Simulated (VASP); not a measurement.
A run of VASP 6.6.1 is set up as follows.

Contents of INCAR:

```
PREC = Accurate
ENCUT = 500
EDIFF = 1E-6
ISMEAR = -1
SIGMA = 0.02
LREAL = F
LASPH = T
NELM = 120
ALGO = Normal
ISIF = 2
LWAVE = F
LCHARG = F
GGA = PE
NBANDS = 16
GGA_COMPAT = F
```

KPOINTS

```
regular mesh
0
Gamma
  8 8 8
```

POSCAR

```
AgBr
1.0
    0.0000000000      2.8638060223      2.9231489486
    2.8638060223      0.0000000000      2.9231489486
    2.8638060223      2.8638060223      0.0000000000
Ag Br
1 1
Direct
    0.0000000000      0.0000000000      0.0000000000
    0.5000000000      0.5000000000      0.5000000000
```

Potentials or basis: VASP PAW PBE potentials, release 64 (Ag, Br).

The run is started by

```sh
$ cat potpaw_PBE.64/Ag/POTCAR potpaw_PBE.64/Br/POTCAR > POTCAR
$ mpirun -np 1 vasp_std > vasp.out
```

Q: What does it give for the band gap on the k mesh?

A: 0.61 eV (least direct gap 2.52 eV).

Q: Estimate the pressure.

A: 1.6 GPa.

Stress tensor (GPa, compression positive):
```
1.86 0.00 0.00
0.00 1.86 0.00
0.00 0.00 1.21
```

Caveat: the cell differs from its parent crystal (epitaxial xy strain -1.0%); semilocal functionals underestimate gaps, and a narrow one can read as zero. A k mesh can miss the band edges.

Time and hardware: the PBE single point behind this (2 atoms in its input) needed 28 s on one MPI rank of AMD EPYC 7R13 (Zen 3). The host was shared with other jobs, which can slow a run.
